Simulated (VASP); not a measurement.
Here is a VASP 6.6.1 calculation.

Contents of INCAR:

```
PREC     = Accurate       # precision mode
ENCUT    = 500            # plane-wave cutoff, eV
EDIFF    = 1E-6           # SCF threshold, eV
ISMEAR   = 0              # smearing method
SIGMA    = 0.01           # smearing width, eV
LREAL    = False          # projectors in reciprocal space
LASPH    = True           # aspherical terms in the spheres
NELM     = 120            # most SCF steps
ALGO     = Normal         # electronic algorithm
ISIF     = 2              # what is computed and relaxed
LWAVE    = False          # write WAVECAR
LCHARG   = False          # write CHGCAR
GGA      = PE             # functional
NBANDS   = 15             # bands
GGA_COMPAT= False
```

KPOINTS

```
Automatic mesh
0
Gamma
  6 6 6
```

The input POSCAR:

```
CsI
1.0
    0.0000000000      3.8932108155      3.8932108155
    3.8932108155      0.0000000000      3.8932108155
    3.8932108155      3.8932108155      0.0000000000
Cs I
1 1
Direct
    0.0000000000      0.0000000000      0.0000000000
    0.5000000000      0.5000000000      0.5000000000
```

Potentials or basis: VASP PAW PBE potentials, release 64 (Cs_sv, I).

Run with:

```bash
$ cat potpaw_PBE.64/Cs_sv/POTCAR potpaw_PBE.64/I/POTCAR > POTCAR
$ mpirun -np 1 vasp_std > vasp.out
```

**Question.** What does it give for the band gap on the k mesh?

**Answer.** 3.91 eV.

**Question.** What does it give for the pressure?

**Answer.** 0.3 GPa.

Caveat: the structure was generated, so it needn't be the stable form of CsI; spin-orbit coupling is left out, which moves the levels of the heavy elements.

The PBE single point behind this (2 atoms in its input) took 42 s of wall time on one MPI rank of Intel Xeon 8259CL. The host was shared with other jobs.
